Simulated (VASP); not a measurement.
SiB5C: relaxation of cell and atoms with PBE

Crystal: SiB5C.

```xyz
7
Lattice="3.1585 0.0000 0.0000 0.0000 3.1585 0.0000 0.0000 0.0000 5.6834" Properties=species:S:1:pos:R:3 pbc="T T T"
Si    1.5793    1.5793    0.0000
B     0.0000    1.5793    1.7220
B     0.0000    1.5793    3.9614
B     1.5793    0.0000    1.7220
B     1.5793    0.0000    3.9614
B     0.0000    0.0000    0.0000
C     0.0000    0.0000    2.8417
```

The cell was generated, and may not be a known phase.

```yaml
Program: VASP 6.6.1
Task: relaxation of cell and atoms
Functional: PBE
Potentials_or_basis: VASP PAW PBE potentials, release 64 (Si, B, C)
Cutoff: 600 eV
k_mesh: 5 × 5 × 3
Occupations: gaussian, width 0.2 eV
Spin: no spin polarisation
Dipole_correction: no
Further_INCAR_settings: ALGO = Normal; EDIFF = 1e-07; IBRION = 2; EDIFFG = -0.08; NSW = 36; ISIF = 3
```

* Relaxed volume: 7.05 Å³/atom
* Relaxed cell: a = 2.896 Å, b = 2.896 Å, c = 5.881 Å, α = 90.00°, β = 90.00°, γ = 90.00°
* Space group after relaxing (to 0.1 Å): P4/mmm (No. 123)
* Energy gained by relaxing: 163.4 meV/atom
* Ionic steps: 11
* Pressure after relaxing: -0.4 GPa
* Largest force after relaxing: 0.056 eV/Å
* Band gap on the k mesh: zero (an odd number of electrons rules out a gap without spin polarisation)

Forces in eV/Å, atoms in the order of the input:
```
Si   0.000  0.000  0.000
B    0.000  0.000  0.056
B    0.000  0.000 -0.056
B    0.000  0.000  0.056
B    0.000  0.000 -0.056
B    0.000  0.000  0.000
C    0.000  0.000  0.000
```

Stress tensor (GPa, compression positive):
```
-1.17  0.00  0.00
 0.00 -1.17  0.00
 0.00  0.00  1.29
```

Step by step:
| step | energy change (eV) | largest force (eV/Å) | pressure (GPa) | volume (Å³) |
| --- | --- | --- | --- | --- |
| 1 | 0.0000 | 0.0811 | -24.07 | 56.70 |
| 2 | -0.7715 | 0.6563 | 5.79 | 47.28 |
| 3 | -0.7822 | 0.5935 | 1.34 | 48.14 |
| 4 | -0.9557 | 0.4494 | 6.13 | 47.51 |
| 5 | -0.5801 | 1.1020 | 25.66 | 45.38 |
| 6 | -1.0495 | 0.0736 | 10.26 | 46.99 |
| 7 | -1.1369 | 0.1214 | 2.13 | 48.72 |
| 8 | -1.1380 | 0.2007 | 1.01 | 49.04 |
| 9 | -1.1382 | 0.1815 | 1.25 | 48.97 |
| 10 | -1.1427 | 0.1019 | 0.35 | 49.16 |
| 11 | -1.1437 | 0.0557 | -0.35 | 49.32 |

Final structure:
```cif
data_structure
_symmetry_space_group_name_H-M 'P 1'
_symmetry_Int_Tables_number 1
_cell_length_a 2.8960
_cell_length_b 2.8960
_cell_length_c 5.8809
_cell_angle_alpha 90.000
_cell_angle_beta 90.000
_cell_angle_gamma 90.000
_cell_volume 49.32
loop_
_atom_site_label
_atom_site_type_symbol
_atom_site_fract_x
_atom_site_fract_y
_atom_site_fract_z
_atom_site_occupancy
Si1 Si 0.50000 0.50000 0.00000 1
B1 B 0.00000 0.50000 0.29320 1
B2 B 0.00000 0.50000 0.70680 1
B3 B 0.50000 0.00000 0.29320 1
B4 B 0.50000 0.00000 0.70680 1
B5 B 0.00000 0.00000 0.00000 1
C1 C 0.00000 0.00000 0.50000 1
```

Levels at points of the mesh, in eV from the Fermi level:
| k point | band 8 | band 9 | band 10 | band 11 | band 12 | band 13 | band 14 | band 15 |
| --- | --- | --- | --- | --- | --- | --- | --- | --- |
| (0.00, 0.00, 0.00) | -2.69 | -2.69 | -2.33 | -2.33 | -0.86 | 0.16 | 1.46 | 2.14 |

Wall time 2.2 min on 1 thread of Intel Xeon 8481C, with other jobs on the host, peak memory 0.19 GiB.

Caveat: the k points lie up to 0.43 Å⁻¹ apart in the final cell, too coarse for converged energies and pressures of a metal; an odd number of electrons without spin polarisation forces a metal; a magnetic or distorted state may lie lower; the relaxation stopped at a loose force limit of 0.08 eV/Å, so its end isn't a converged minimum.
